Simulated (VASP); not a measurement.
Write the native input for VASP 6.6.1 that does the following.

* Task: relaxation of cell and atoms
* Functional: PBE
* Dispersion: D3(BJ)
* Potentials or basis: VASP PAW PBE potentials, release 64 (W_sv)
* Cutoff: 500 eV
* k mesh: 18 × 18 × 18
* Occupations: gaussian, width 0.1 eV
* Spin: no spin polarisation
* Dipole correction: no
* Further INCAR settings: ALGO = Normal; EDIFF = 1e-07; IBRION = 2; EDIFFG = -0.002; NSW = 100; ISIF = 3

The structure of W lies in POSCAR:

```
W
1.0
   -1.5750000000      1.5750000000      1.5750000000
    1.5750000000     -1.5750000000      1.5750000000
    1.5750000000      1.5750000000     -1.5750000000
W
1
Direct
    0.0000000000      0.0000000000      0.0000000000
```

One way to write it, as run:

INCAR

```
SYSTEM = W
PREC     = Accurate       ! precision mode
ENCUT    = 500            ! plane-wave cutoff, eV
EDIFF    = 1E-7           ! SCF threshold, eV
ISMEAR   = 0              ! smearing method
SIGMA    = 0.1            ! smearing width, eV
LREAL    = .False.        ! projectors in reciprocal space
LASPH    = .True.         ! aspherical terms in the spheres
NELM     = 120            ! most SCF steps
ALGO     = Normal         ! electronic algorithm
ISIF     = 3              ! what is computed and relaxed
LWAVE    = .False.        ! write WAVECAR
LCHARG   = .False.        ! write CHGCAR
GGA      = PE             ! functional
IVDW     = 12             ! dispersion correction
IBRION   = 2              ! ionic algorithm
NSW      = 100            ! ionic steps
EDIFFG   = -0.002         ! ionic threshold
GGA_COMPAT= .False.      
NELMIN   = 4
```

KPOINTS

```
Automatic mesh
0
Gamma
  18 18 18
  0 0 0
```

Potentials or basis: VASP PAW PBE potentials, release 64 (W_sv).

Run with:

```bash
$ cat potpaw_PBE.64/W_sv/POTCAR > POTCAR
$ mpirun -np 1 vasp_std > vasp.out
```

It gave:

* Relaxed volume: 15.80 Å³/atom
* Relaxed cell: a = 2.738 Å, b = 2.738 Å, c = 2.738 Å, α = 109.47°, β = 109.47°, γ = 109.47°
* Space group after relaxing (to 0.1 Å): Im-3m (No. 229)
* Energy gained by relaxing: 1.8 meV/atom
* Ionic steps: 4
* Pressure after relaxing: 0.0 GPa
* Band gap on the k mesh: zero (bands 7 and 8 overlap by 6.43 eV)
* Dispersion energy per atom: -0.698 eV

Caveat: spin-orbit coupling is left out, which moves the levels of the heavy elements.

It took 70 s on 1 thread of Intel(R) Xeon(R) Processor (Emerald Rapids), with other jobs on the host, peak memory 0.17 GiB.
